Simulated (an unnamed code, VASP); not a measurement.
## One calculation of ZrS, two programs

INCAR

```
ALGO     = Normal         # electronic algorithm
EDIFF    = 1E-6           # SCF threshold, eV
ENCUT    = 520            # plane-wave cutoff, eV
GGA      = PS             # functional
ISIF     = 2              # what is computed and relaxed
ISMEAR   = 0              # smearing method
LASPH    = True           # aspherical terms in the spheres
LCHARG   = False          # write CHGCAR
LREAL    = False          # projectors in reciprocal space
LWAVE    = False          # write WAVECAR
NBANDS   = 16             # bands
NELM     = 80             # most SCF steps
PREC     = Accurate       # precision mode
SIGMA    = 0.1            # smearing width, eV
```

File KPOINTS:

```
k-points
0
Gamma
  14 14 14
```

The input POSCAR:

```
ZrS
1.0
    0.0000000000      2.6086520169      2.6086520169
    2.6086520169      0.0000000000      2.6086520169
    2.6086520169      2.6086520169      0.0000000000
Zr S
1 1
Direct
    0.0000000000      0.0000000000      0.0000000000
    0.5000000000      0.5000000000      0.5000000000
```

Input for the unnamed code:

```yaml
crystal:
  lattice:
    - [0.0, 2.6086520169, 2.6086520169]
    - [2.6086520169, 0.0, 2.6086520169]
    - [2.6086520169, 2.6086520169, 0.0]
  atoms:
    - { symbol: Zr, position: [0.0, 0.0, 0.0] }
    - { symbol: S, position: [0.5, 0.5, 0.5] }
basis:
  ecutwfc: 420
kpoints:
  mp_grid: { grid: [14, 14, 14] }
hamiltonian:
  xc: pbesol
scf:
  occupations: { method: gaussian, width: 0.1 }
output:
  forces: true
  stress: true
  eigenvalues: true
  write_density: true
  write_potential: true
  elf: true
  volumetric_format: npy
```

Alike in both runs: task single point; functional PBEsol; k mesh 14 × 14 × 14; occupations gaussian, width 0.1 eV; no spin polarisation.

|  | VASP | unnamed code |
| --- | --- | --- |
| version | VASP 6.6.1 | unnamed code |
| potentials or method | VASP PAW PBE potentials, release 64 (Zr_sv, S), cutoff 520 eV | scalar-relativistic, plane waves, PAW |
| valence electrons in the cell | 18 | 18 |

The unnamed code gave:

| Property | Result |
| --- | --- |
| gap on the k mesh at the Fermi level (eV) | none |
| pressure (GPa) | -4.1 |

Q: Which values does VASP return?

A: gap on the k mesh at the Fermi level (eV): none; pressure (GPa): -3.9.

VASP's potentials were made for PBE, not for PBEsol. A gap of «none» marks a metal or a gap that the smearing closes. With one functional, cell and mesh, what is left measures potentials, basis and numerics.

How long it took:

|  | unnamed code | VASP |
| --- | --- | --- |
| wall time | 8.6 s | not given |
| run on | 1 thread | 1 core |
| processor | Intel Xeon Platinum 8259CL (Skylake/Cascade Lake) | Intel Xeon Platinum 8559C (Emerald Rapids) |
| launch command | `dft run input.yaml --threads 1 --pin off --max-ram 2560MiB --backend cpu --events-out ev --progress --plain --runs-dir out` | `mpirun -np 1 vasp_std > vasp.out` |

Each run was timed once on a host shared with other jobs, which can slow it. A time includes anything else that the run computed. The unnamed code was a development build.
